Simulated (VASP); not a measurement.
# Ti8AgO16 (a cell with a defect) in VASP: further runs

The runs below take Ti8AgO16 (a cell with a defect) through single point, with PBE, LDA.

Everything below comes from runs of VASP 6.6.1. Logs are shortened: lines on timing, memory, paths and dates and some standing lists are left out, and cuts for length are marked.

### 1 The cell of the first run

The cell holds a defect, 25 atoms: a = 6.567 Å, b = 6.567 Å, c = 5.927 Å, α = 90.00°, β = 90.00°, γ = 90.00°.

### 2 Single point, PBE

The input, INCAR:

```
PREC     = Accurate       # precision mode
ENCUT    = 520            # plane-wave cutoff, eV
EDIFF    = 1E-6           # SCF threshold, eV
ISMEAR   = -1             # smearing method
SIGMA    = 0.01           # smearing width, eV
LREAL    = False          # projectors in reciprocal space
LASPH    = True           # aspherical terms in the spheres
NELM     = 120            # most SCF steps
ALGO     = Normal         # electronic algorithm
ISIF     = 2              # what is computed and relaxed
LWAVE    = False          # write WAVECAR
LCHARG   = True           # write CHGCAR
GGA      = PE             # functional
LELF     = True           # ELF
LVHAR    = True         
NBANDS   = 120            # bands
NELECT   = 202.0        
GGA_COMPAT= False
```

The input, KPOINTS:

```
Automatic mesh
0
Gamma
  1 1 1
  0.25 0.25 0.25
```

The input, POSCAR:

```
Ti8AgO16
1.0
    4.6435389800      4.6435389800      0.0000000000
   -4.6435389800      4.6435389800      0.0000000000
    0.0000000000      0.0000000000      5.9273749100
Ti O Ag
8 16 1
Direct
    0.0179989293      0.4969199273      0.0045142394
    0.4813955160     -0.0075352560      0.0075823921
   -0.0223035728      0.0261968556      0.2353101088
    0.5206815860      0.4650899089      0.2226503684
   -0.0334636730      0.4749821088      0.5174801363
    0.5316717012      0.0202113196      0.5227628880
    0.0013018133     -0.0193737480      0.7488344509
    0.4970494024      0.5167674317      0.7379524609
    0.2028346702      0.4546403002      0.2378047783
    0.6878843250      0.0162191709      0.2456997291
   -0.0083055949      0.1936661560     -0.0108738898
    0.5014548634      0.6917986801      0.0096933900
    0.0015431082      0.8054149115      0.0077964653
    0.5077885011      0.3036541102     -0.0181866752
    0.2971976373      0.0446979574      0.2374942411
    0.8122932366      0.4898007620      0.2447014381
    0.1929628783      0.5024020161      0.7432747750
    0.6961095272      0.0114961696      0.7680118002
   -0.0103978873      0.1887928141      0.5071746507
    0.5533243134      0.7107811264      0.5211952069
   -0.0433766502      0.8024035834      0.5088244313
    0.5130096025      0.3150517134      0.5034347914
    0.3074926700      0.0019886352      0.7436341352
    0.8052557729      0.4898020925      0.7639685538
    0.2575433489      0.7457059416      0.3808082816
```

Potentials or basis: VASP PAW PBE potentials, release 64 (Ti_sv, O, Ag).

Command:

```console
$ cat potpaw_PBE.64/Ti_sv/POTCAR potpaw_PBE.64/O/POTCAR potpaw_PBE.64/Ag/POTCAR > POTCAR
$ mpirun -np 1 vasp_std > vasp.out
```

OUTCAR:

```text
PREC = Accurate
   ENCUT = 520
   EDIFF = 1E-6
   ISMEAR = -1
   LREAL = False
   LASPH = True
   NELM = 120
   ISIF = 2
   GGA = PE
   NELECT = 202.0

 ion  position               nearest neighbor table
   1  0.018  0.497  0.005-   9 1.86  17 1.93  16 1.96  24 2.00  11 2.00  13 2.03   5 2.91  25 3.18

   2  0.481  0.992  0.008-  15 1.85  23 1.94  10 1.96  12 1.98  18 2.01  14 2.06   6 2.90  25 3.11

   3  0.978  0.026  0.235-  11 1.83  10 1.91  19 1.93  13 1.99  15 2.10  21 2.19  25 2.74   7 2.90

   4  0.521  0.465  0.223-  14 1.78  16 1.93  22 1.93  12 1.96   9 2.09  20 2.40  25 2.69   8 2.90

   5  0.967  0.475  0.517-  24 1.81  19 1.89  16 1.91  17 2.01  21 2.15   9 2.27  25 2.73   1 2.91

   6  0.532  0.020  0.523-  18 1.81  10 1.94  22 1.94  23 1.97  20 2.04  15 2.29  25 2.68   2 2.90

   7  0.001  0.981  0.749-  21 1.87  13 1.92  19 1.98  11 2.00  23 2.02  18 2.02   3 2.90  25 3.16

   8  0.497  0.517  0.738-  20 1.85  22 1.92  12 1.98  17 2.00  14 2.01  24 2.04   4 2.90  25 3.04

   9  0.203  0.455  0.238-   1 1.86   4 2.09  25 2.12   5 2.27
  10  0.688  0.016  0.246-   3 1.91   6 1.94   2 1.96
  11  0.992  0.194  0.989-   3 1.83   7 2.00   1 2.00
  12  0.501  0.692  0.010-   4 1.96   2 1.98   8 1.98  25 2.74
  13  0.002  0.805  0.008-   7 1.92   3 1.99   1 2.03
  14  0.508  0.304  0.982-   4 1.78   8 2.01   2 2.06
  15  0.297  0.045  0.237-   2 1.85   3 2.10  25 2.16   6 2.29
  16  0.812  0.490  0.245-   5 1.91   4 1.93   1 1.96
  17  0.193  0.502  0.743-   1 1.93   8 2.00   5 2.01  25 2.71
  18  0.696  0.011  0.768-   6 1.81   2 2.01   7 2.02
  19  0.990  0.189  0.507-   5 1.89   3 1.93   7 1.98
  20  0.553  0.711  0.521-   8 1.85   6 2.04  25 2.13   4 2.40
  21  0.957  0.802  0.509-   7 1.87  25 2.15   5 2.15   3 2.19
  22  0.513  0.315  0.503-   8 1.92   4 1.93   6 1.94
  23  0.307  0.002  0.744-   2 1.94   6 1.97   7 2.02  25 2.75
  24  0.805  0.490  0.764-   5 1.81   1 2.00   8 2.04
  25  0.258  0.746  0.381-   9 2.12  20 2.13  21 2.15  15 2.16   6 2.68   4 2.69  17 2.71   5 2.73
                             3 2.74  12 2.74  23 2.75   8 3.04   2 3.11   7 3.16   1 3.18

  LATTYP: Found a simple tetragonal cell.
 ALAT       =     6.5669558029
 C/A-ratio  =     0.9026061828

  Lattice vectors:

 A1 = (   4.6435389800,   4.6435389800,   0.0000000000)
 A2 = (  -4.6435389800,   4.6435389800,   0.0000000000)
 A3 = (   0.0000000000,   0.0000000000,   5.9273749100)

Analysis of symmetry for initial positions (statically):
=====================================================================
 Subroutine PRICEL returns:
 Original cell was already a primitive cell.

 Routine SETGRP: Setting up the symmetry group for a
 simple tetragonal supercell.

 Subroutine GETGRP returns: Found  1 space group operations
 (whereof  1 operations were pure point group operations)
 out of a pool of 16 trial point group operations.

The static configuration has the point symmetry C_1 .

Analysis of symmetry for dynamics (positions and initial velocities):
=====================================================================
 Subroutine PRICEL returns:
 Original cell was already a primitive cell.

 Routine SETGRP: Setting up the symmetry group for a
 simple tetragonal supercell.

 Subroutine GETGRP returns: Found  1 space group operations
 (whereof  1 operations were pure point group operations)
 out of a pool of 16 trial point group operations.

The dynamic configuration has the point symmetry C_1 .

 Subroutine INISYM returns: Found  1 space group operations
 (whereof  1 operations are pure point group operations),
 and found     1 'primitive' translations

----------------------------------------------------------------------------------------

                                     Primitive cell

  volume of cell :     255.6175

  direct lattice vectors                    reciprocal lattice vectors
     4.643538980  4.643538980  0.000000000     0.107676495  0.107676495  0.000000000
    -4.643538980  4.643538980  0.000000000    -0.107676495  0.107676495  0.000000000
[... 47 lines left out ...]
   NELECT =     202.0000    total number of electrons
   NUPDOWN=      -1.0000    fix difference up-down
   EMIN   =  10.00;   EMAX   =-10.00  energy-range for DOS
   EFERMI =   0.00;   METHOD = LEGACY
   ISMEAR =    -1;   SIGMA  =   0.01  broadening in eV -4-tet -1-fermi 0-gaus
   EFERMI_NEDOS =   21; number of points for ismear=-14 and -15
   IALGO  =     38    algorithm
   IMIX   =      4    mixing-type and parameters
     AMIX     =   0.40;   BMIX     =  1.00
     AMIX_MAG =   1.60;   BMIX_MAG =  1.00
  volume/ion in A,a.u.               =      10.22        69.00
  Fermi-wavevector in a.u.,A,eV,Ry     =   1.513544  2.860184 31.168442  2.290816
  Thomas-Fermi vector in A             =   2.623321
   LORBIT       =      0    0 simple, 1 ext, 2 COOP (PROOUT), +10 PAW based schemes
   GGA     = PE    functional components
   LHFCALC =     F    Hartree Fock is set to
   AEXX    =    0.0000 exact exchange contribution
   IVDW    =     0    specifies the selected vdW correction
   LEPSILON=     F    determine dielectric tensor
   LRPA    =     F    only Hartree local field effects (RPA)
 non-spin polarized calculation
  energy-cutoff  :      520.00
  volume of cell :      255.62
 maximum number of plane-waves:      6869
 NGX is ok and might be reduce to    50

 number of electron     202.0000002 magnetization

 Free energy of the ion-electron system (eV)
  ---------------------------------------------------
  ext. energy  EPLUGINS =         0.00000000
  ---------------------------------------------------
  free energy    TOTEN  =      -220.07388169 eV

  energy without entropy =     -220.07388169  energy(sigma->0) =     -220.07388169

 E-fermi :   6.1711     XC(G=0): -11.6671

 val. band max:        5.8996565724   @ k =  -0.2500  -0.2500   0.2500
 cond. band min:       7.6253623430   @ k =  -0.2500   0.2500   0.2500
 fundamental gap:      1.7257057706
 Fermi energy:         6.1711110204

 k-point     1 :       0.2500    0.2500    0.2500
  band No.  band energies     occupation
      1     -51.3578      2.00000
      2     -51.3327      2.00000
      3     -51.3113      2.00000
      4     -51.3047      2.00000
      5     -51.2921      2.00000
      6     -51.2802      2.00000
[... 105 lines left out ...]
    112       8.4363      0.00000
    113       8.4912      0.00000
[... 346 lines left out ...]
    112       8.4366      0.00000
    113       8.4970      0.00000
 [bands above 113 left out]

------------------------ aborting loop because EDIFF is reached ----------------------------------------

  FORCE on cell =-STRESS in cart. coord.  units (eV):
  Direction    XX          YY          ZZ          XY          YZ          ZX
  --------------------------------------------------------------------------------------
  -------------------------------------------------------------------------------------
  Total        7.8750051      7.9663660      9.0949094     -0.4019885      0.9205781     -0.5123663
  in kB       49.3595105     49.9321488     57.0057123     -2.5196116      5.7700643     -3.2114456
  external PRESSURE =      52.0991239 kB  Pullay stress =       0.0000000 kB

 VOLUME and BASIS-vectors are now :
 -----------------------------------------------------------------------------
  energy-cutoff  :      520.00
  volume of cell :      255.62
      direct lattice vectors                 reciprocal lattice vectors
     4.643538980  4.643538980  0.000000000     0.107676495  0.107676495  0.000000000
    -4.643538980  4.643538980  0.000000000    -0.107676495  0.107676495  0.000000000
     0.000000000  0.000000000  5.927374910     0.000000000  0.000000000  0.168708748

 POSITION                                       TOTAL-FORCE (eV/Angst)
 -----------------------------------------------------------------------------------
     -2.22389      2.39105      0.02676        -0.036623      0.044280      0.032678
     -2.37317      6.84393      0.04494        -0.062253      0.062550      0.008556
      4.41833      4.66162      1.39477         0.101386      0.022562      0.056465
      0.25814      4.57747      1.31973        -0.009312      0.049067      0.126566
      2.28255      6.69375      3.06730         0.003200      0.240347     -0.040254
      2.37499      2.56269      3.09861        -0.150740      0.133066     -0.029629
[... 17 lines left out ...]
      1.46482      6.01365      4.52833        -0.078296     -0.043689      0.076842
     -2.26680      4.65863      2.25719        -0.146531      0.004410     -0.004344
 -----------------------------------------------------------------------------------
    total drift:                               -0.000068     -0.000054     -0.000591

  FREE ENERGIE OF THE ION-ELECTRON SYSTEM (eV)
  ---------------------------------------------------
  free  energy   TOTEN  =      -220.0738816874 eV

  energy  without entropy=     -220.0738816874  energy(sigma->0) =     -220.07388169
```

It took 4.6 min on 1 thread of AMD EPYC (Zen 3), shared host; peak memory 0.35 GiB.

Results:

| Property | Result |
| --- | --- |
| Free energy | -220.0739 eV |
| Largest force | 0.244 eV/Å |

Forces in eV/Å, atoms in the order of the input:
```
Ti  -0.037  0.044  0.033
Ti  -0.062  0.063  0.009
Ti   0.101  0.023  0.056
Ti  -0.009  0.049  0.127
Ti   0.003  0.240 -0.040
Ti  -0.151  0.133 -0.030
Ti   0.004  0.012 -0.057
Ti   0.043 -0.024  0.177
O    0.087 -0.061 -0.014
O   -0.012 -0.055 -0.008
O   -0.026  0.043 -0.089
O   -0.049  0.007 -0.115
O   -0.015 -0.016  0.062
O    0.079 -0.069 -0.133
O    0.012 -0.043  0.113
O   -0.018 -0.087 -0.025
O    0.061 -0.001 -0.091
O    0.053  0.059  0.033
O    0.008 -0.064 -0.027
O    0.025 -0.055 -0.084
O    0.064 -0.073 -0.026
O    0.034 -0.047  0.032
O    0.028 -0.040  0.024
O   -0.078 -0.044  0.077
Ag  -0.147  0.004 -0.004
```

Levels at points of the mesh, in eV from the Fermi level:
| k point | band 99 | band 100 | band 101 | band 102 | band 103 | band 104 |
| --- | --- | --- | --- | --- | --- | --- |
| (0.25, 0.25, 0.25) | -1.14 | -1.03 | -0.32 | 1.46 | 1.64 | 1.73 |

Caveat: the cell carries a net charge on a neutralising background, which shifts energy and pressure; the cell is charged against a uniform background, so pressure and absolute levels hang on convention.

### 3 Single point, LDA

The input, INCAR:

```
ALGO     = Normal         # electronic algorithm
EDIFF    = 1E-6           # SCF threshold, eV
ENCUT    = 520            # plane-wave cutoff, eV
GGA_COMPAT= False        
ISIF     = 2              # what is computed and relaxed
ISMEAR   = -1             # smearing method
LASPH    = True           # aspherical terms in the spheres
LCHARG   = True           # write CHGCAR
LELF     = True           # ELF
LREAL    = False          # projectors in reciprocal space
LVHAR    = True         
LWAVE    = False          # write WAVECAR
NBANDS   = 120            # bands
NELECT   = 202.0        
NELM     = 120            # most SCF steps
PREC     = Accurate       # precision mode
SIGMA    = 0.01           # smearing width, eV
```

KPOINTS is that of step 2.

The input, POSCAR:

```
Ti8AgO16
1.0
    4.6435389800      4.6435389800      0.0000000000
   -4.6435389800      4.6435389800      0.0000000000
    0.0000000000      0.0000000000      5.9273749100
Ti O Ag
8 16 1
Direct
    0.0179989300      0.4969199300      0.0045142400
    0.4813955200     -0.0075352600      0.0075823900
   -0.0223035700      0.0261968600      0.2353101100
    0.5206815900      0.4650899100      0.2226503700
   -0.0334636700      0.4749821100      0.5174801400
    0.5316717000      0.0202113200      0.5227628900
    0.0013018100     -0.0193737500      0.7488344500
    0.4970494000      0.5167674300      0.7379524600
    0.2028346700      0.4546403000      0.2378047800
    0.6878843300      0.0162191700      0.2456997300
   -0.0083055900      0.1936661600     -0.0108738900
    0.5014548600      0.6917986800      0.0096933900
    0.0015431100      0.8054149100      0.0077964700
    0.5077885000      0.3036541100     -0.0181866800
    0.2971976400      0.0446979600      0.2374942400
    0.8122932400      0.4898007600      0.2447014400
    0.1929628800      0.5024020200      0.7432747800
    0.6961095300      0.0114961700      0.7680118000
   -0.0103978900      0.1887928100      0.5071746500
    0.5533243100      0.7107811300      0.5211952100
   -0.0433766500      0.8024035800      0.5088244300
    0.5130096000      0.3150517100      0.5034347900
    0.3074926700      0.0019886400      0.7436341400
    0.8052557700      0.4898020900      0.7639685500
    0.2575433500      0.7457059400      0.3808082800
```

Potentials or basis: VASP PAW LDA potentials, release 64 (Ti_sv, O, Ag).

Command:

```console
$ cat potpaw_LDA.64/Ti_sv/POTCAR potpaw_LDA.64/O/POTCAR potpaw_LDA.64/Ag/POTCAR > POTCAR
$ mpirun -np 1 vasp_std > vasp.out
```

Run time: 4.8 min. Hardware: 1 thread of Intel Xeon (Emerald Rapids), shared host; peak memory 0.32 GiB.

Results (log left out):

| Quantity | Value |
| --- | --- |
| Free energy | -241.9381 eV |
| Largest force | 0.383 eV/Å |

Forces in eV/Å, atoms in the order of the input:
```
Ti  -0.023 -0.039  0.029
Ti  -0.082  0.152  0.008
Ti   0.097  0.021  0.012
Ti  -0.016  0.042  0.041
Ti   0.015  0.220  0.014
Ti  -0.127  0.111  0.037
Ti  -0.084  0.000 -0.051
Ti   0.127 -0.003  0.155
O   -0.171  0.161 -0.036
O   -0.062 -0.094  0.027
O    0.078 -0.054 -0.002
O    0.035 -0.106 -0.130
O   -0.121  0.100  0.024
O   -0.033  0.042 -0.031
O    0.277 -0.250  0.079
O    0.073 -0.063  0.008
O   -0.039 -0.095 -0.058
O   -0.035 -0.063 -0.061
O    0.022 -0.135 -0.062
O   -0.231 -0.304 -0.035
O    0.242  0.204 -0.011
O   -0.006  0.031  0.013
O    0.157  0.051  0.056
O    0.030  0.062 -0.023
Ag  -0.125  0.011 -0.004
```

Levels at points of the mesh, in eV from the Fermi level:
```tsv
k point	band 99	band 100	band 101	band 102	band 103	band 104
(0.25, 0.25, 0.25)	-1.16	-1.04	-0.34	1.40	1.58	1.68
```

Caveat: the cell carries a net charge on a neutralising background, which shifts energy and pressure; the cell is charged against a uniform background, so pressure and absolute levels hang on convention.

### 4 Single point, PBE

The input, INCAR:

```
SYSTEM = Ti8AgO16
PREC     = Accurate       ! precision mode
ENCUT    = 520            ! plane-wave cutoff, eV
EDIFF    = 1E-6           ! SCF threshold, eV
ISMEAR   = -1             ! smearing method
SIGMA    = 0.01           ! smearing width, eV
LREAL    = .FALSE.        ! projectors in reciprocal space
LASPH    = .TRUE.         ! aspherical terms in the spheres
NELM     = 120            ! most SCF steps
ALGO     = Normal         ! electronic algorithm
ISIF     = 2              ! what is computed and relaxed
LWAVE    = .FALSE.        ! write WAVECAR
LCHARG   = .FALSE.        ! write CHGCAR
GGA      = PE             ! functional
NBANDS   = 120            ! bands
NELECT   = 202.0        
GGA_COMPAT= .FALSE.
```

KPOINTS is that of step 3.

The input, POSCAR:

```
Ti8AgO16
1.0
    4.6435389800      4.6435389800      0.0000000000
   -4.6435389800      4.6435389800      0.0000000000
    0.0000000000      0.0000000000      5.9273749100
Ti O Ag
8 16 1
Direct
    0.0179989875      0.4969199160      0.0045143087
    0.4813955497     -0.0075352011      0.0075824460
   -0.0223035707      0.0261969374      0.2353100692
    0.5206815342      0.4650898828      0.2226503334
   -0.0334637010      0.4749821224      0.5174801740
    0.5316716433      0.0202113087      0.5227629511
    0.0013018088     -0.0193738010      0.7488345292
    0.4970494508      0.5167673859      0.7379524775
    0.2028347353      0.4546403097      0.2378047654
    0.6878842869      0.0162192027      0.2456996600
   -0.0083056264      0.1936661895     -0.0108739536
    0.5014548193      0.6917986505      0.0096933298
    0.0015431118      0.8054149036      0.0077965374
    0.5077884584      0.3036540677     -0.0181866343
    0.2971976774      0.0446980204      0.2374941726
    0.8122931704      0.4898007769      0.2447014103
    0.1929628466      0.5024020494      0.7432747324
    0.6961095867      0.0114961886      0.7680118213
   -0.0103978884      0.1887928590      0.5071746002
    0.5533243096      0.7107811551      0.5211951407
   -0.0433766144      0.8024035151      0.5088244030
    0.5130095839      0.3150517324      0.5034348333
    0.3074927348      0.0019886772      0.7436340820
    0.8052557578      0.4898021767      0.7639685474
    0.2575433317      0.7457059185      0.3808082050
```

Potentials or basis: VASP PAW PBE potentials, release 64 (Ti_sv, O, Ag).

Command:

```console
$ cat potpaw_PBE.64/Ti_sv/POTCAR potpaw_PBE.64/O/POTCAR potpaw_PBE.64/Ag/POTCAR > POTCAR
$ mpirun -np 1 vasp_std > vasp.out
```

Run time: 5.1 min. Hardware: 1 thread of Intel Xeon 8481C, shared host; peak memory 0.38 GiB.

It converged, with:

```yaml
Free_energy: -220.0739 eV
Largest_force: 0.244 eV/Å
```

Forces in eV/Å, atoms in the order of the input:
```
Ti  -0.037  0.044  0.033
Ti  -0.062  0.063  0.009
Ti   0.101  0.023  0.056
Ti  -0.009  0.049  0.127
Ti   0.003  0.240 -0.040
Ti  -0.151  0.133 -0.030
Ti   0.004  0.012 -0.057
Ti   0.043 -0.024  0.177
O    0.087 -0.061 -0.014
O   -0.012 -0.054 -0.008
O   -0.026  0.043 -0.089
O   -0.049  0.007 -0.115
O   -0.015 -0.015  0.062
O    0.079 -0.069 -0.133
O    0.012 -0.043  0.113
O   -0.018 -0.087 -0.025
O    0.061 -0.001 -0.091
O    0.053  0.059  0.033
O    0.008 -0.064 -0.027
O    0.025 -0.055 -0.084
O    0.064 -0.073 -0.026
O    0.034 -0.047  0.032
O    0.028 -0.040  0.024
O   -0.078 -0.044  0.077
Ag  -0.147  0.004 -0.004
```

Levels at points of the mesh, in eV from the Fermi level:
```csv
k point,band 97,band 98,band 99,band 100,band 101,band 102,band 103,band 104,band 105,band 106
"(0.25, 0.25, 0.25)",-1.57,-1.29,-1.14,-1.03,-0.32,1.46,1.64,1.73,1.79,1.88
```

Caveat: the cell carries a net charge on a neutralising background, which shifts energy and pressure; the cell is charged against a uniform background, so pressure and absolute levels hang on convention.
